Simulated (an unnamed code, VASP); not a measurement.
# Pb12CO in VASP and in the unnamed code

INCAR

```
SYSTEM = Pb12CO
PREC = Accurate
ENCUT = 520
EDIFF = 1E-7
ISMEAR = -1
SIGMA = 0.05
LREAL = .False.
LASPH = .True.
NELM = 100
ALGO = Normal
ISIF = 2
LWAVE = .False.
LCHARG = .True.
LDIPOL = .True.
IDIPOL = 3
DIPOL = 0.5 0.5 0.464
GGA = PE
LELF = .True.
LVHAR = .True.
LVACPOTAV = .True.
NBANDS = 102
```

KPOINTS

```
regular mesh
0
Gamma
  4 4 1
  0 0 0
```

Contents of POSCAR:

```
Pb12CO
1.0
    6.9856493127      0.0000000000      0.0000000000
    0.0000000000      6.9856493127      0.0000000000
    0.0000000000      0.0000000000     24.0896000000
Pb C O
12 1 1
Direct
    0.2500000000      0.2500000000      0.3320935175
    0.2500000000      0.7500000000      0.3320935175
    0.7500000000      0.2500000000      0.3320935175
    0.7500000000      0.7500000000      0.3320935175
    0.5000000000      0.5000000000      0.4346190887
    0.5000000000      0.0000000000      0.4346190887
    0.0000000000      0.5000000000      0.4346190887
    0.0000000000      0.0000000000      0.4346190887
    0.7500000000      0.7500000000      0.5371446599
    0.7500000000      0.2500000000      0.5371446599
    0.2500000000      0.7500000000      0.5371446599
    0.2500000000      0.2500000000      0.5371446599
    0.5000000000      1.0000000000      0.6168471041
    0.5000000000      1.0000000000      0.6645855473
```

File input.yaml:

```yaml
crystal:
  lattice:
    - [6.9856493127, 0.0, 0.0]
    - [0.0, 6.9856493127, 0.0]
    - [0.0, 0.0, 24.0896]
  atoms:
    - { symbol: Pb, position: [0.25, 0.25, 0.3320935175] }
    - { symbol: Pb, position: [0.25, 0.75, 0.3320935175] }
    - { symbol: Pb, position: [0.75, 0.25, 0.3320935175] }
    - { symbol: Pb, position: [0.75, 0.75, 0.3320935175] }
    - { symbol: Pb, position: [0.5, 0.5, 0.4346190887] }
    - { symbol: Pb, position: [0.5, 0.0, 0.4346190887] }
    - { symbol: Pb, position: [0.0, 0.5, 0.4346190887] }
    - { symbol: Pb, position: [0.0, 0.0, 0.4346190887] }
    - { symbol: Pb, position: [0.75, 0.75, 0.5371446599] }
    - { symbol: Pb, position: [0.75, 0.25, 0.5371446599] }
    - { symbol: Pb, position: [0.25, 0.75, 0.5371446599] }
    - { symbol: Pb, position: [0.25, 0.25, 0.5371446599] }
    - { symbol: C, position: [0.5, 1.0, 0.6168471041] }
    - { symbol: O, position: [0.5, 1.0, 0.6645855473] }
hamiltonian:
  xc: pbe
  pseudopotentials: { kind: paw }
kpoints:
  mp_grid: { grid: [4, 4, 1] }
scf:
  occupations: { method: fermi_dirac, width: 0.05 }
output:
  forces: true
  eigenvalues: true
efield:
  axis: 3
  dipole_correction: true
  ramp_width: 0.04
```

Alike in both runs: task single point; functional PBE; k mesh 4 × 4 × 1; occupations fermi-dirac, width 0.05 eV; no spin polarisation.

|  | VASP | unnamed code |
| --- | --- | --- |
| version | VASP 6.6.1 | unnamed code |
| potentials or method | VASP PAW PBE potentials, release 64 (Pb_d, C, O) | unnamed-code PAW |
| plane-wave cutoff (eV) | 520 | 420 |
| valence electrons in the cell | 178 | 178 |

```tsv
	VASP	unnamed code	unnamed code less VASP
gap on the k mesh at the Fermi level (eV)	none	none	-
rms of the force components (eV/Å)	0.265	0.100	-0.1656
work function, face that differs most (eV)	4.18	4.17	-0.017
```

Atom by atom the forces differ by 0.188 eV/Å (rms over components). A gap of «none» marks a metal or a gap that the smearing closes. One of these differences is far larger than is usual between the two programs; its cause wasn't traced. The functional is the same, so the differences come from potentials, cutoffs and numerics.

Spin-orbit coupling is off throughout. Noted on VASP's run: the standard files for N, O and F lose accuracy on very short bonds.

Run times:

|  | VASP | unnamed code |
| --- | --- | --- |
| wall time | not given | 21 s |
| run on | 1 core | 4 threads |
| processor | Intel Xeon 8259CL | Arm Neoverse V1 |
| launch command | `mpirun -np 1 vasp_std > vasp.out` | `dft run input.yaml --threads 4 --pin off --max-ram 11264MiB --backend cpu --events-out ev --progress --plain --runs-dir out` |

Each time is that of a single run on a host shared with other jobs, which can slow it. A time includes anything else that the run computed. The unnamed code was a development build. These times show the scale of the cost.
